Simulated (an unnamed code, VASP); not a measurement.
ZrRh2 in VASP and in the unnamed code

```
CELL_PARAMETERS angstrom
5.17424 0.00000 0.00000
0.00000 5.17424 0.00000
0.00000 0.00000 4.72818
ATOMIC_POSITIONS crystal
Zr 0.00000 0.00000 0.00000
Zr 0.50000 0.50000 0.50000
Rh 0.32138 0.32138 0.00000
Rh 0.17862 0.82138 0.50000
Rh 0.67862 0.67862 0.00000
Rh 0.82138 0.17862 0.50000
```

Change from the starting cell: species swapped into the PbO2 type (P4_2/mnm, No. 136).

Alike in both runs: functional PBE; k mesh 8 × 8 × 8; occupations gaussian, width 0.01 eV; no spin polarisation.

The unnamed code relaxed the structure, and its values are those at the end. VASP's run is a single point on that final structure, the one shown.

|  | VASP | unnamed code |
| --- | --- | --- |
| version | VASP 6.6.1 | unnamed code |
| potentials or method | VASP PAW PBE potentials, release 64 (Zr_sv, Rh_sv_GW) | scalar-relativistic, plane waves, PAW |
| plane-wave cutoff (eV) | 620 | 420 |
| valence electrons in the cell | 92 | 92 |

VASP gave:

* gap on the k mesh at the Fermi level (eV): 0.07
* least direct gap on the mesh (eV): 0.15
* pressure (GPa): -0.1
* rms of the force components (eV/Å): 0.013

Task: What did the unnamed code give for the same quantities?

Result: gap on the k mesh at the Fermi level (eV): 0.07; least direct gap on the mesh (eV): 0.15; pressure (GPa): 0.0; rms of the force components (eV/Å): 0.000.

Run times:

|  | VASP | unnamed code |
| --- | --- | --- |
| wall time | not given | 37 s |
| run on | 1 core | 1 thread |
| processor | Intel Xeon Platinum 8488C (Sapphire Rapids) | AMD EPYC 9R45 (Zen 5) |
| launch command | `mpirun -np 1 vasp_std > vasp.out` | `dft run input.yaml --threads 1 --pin off --max-ram 2560MiB --backend cpu --events-out ev --progress --plain --runs-dir out` |

Each time is that of a single run on a shared host, so it is rough. The unnamed code's time covers its whole relaxation, of 4 steps. The unnamed code was a development build. These times show the scale of the cost.
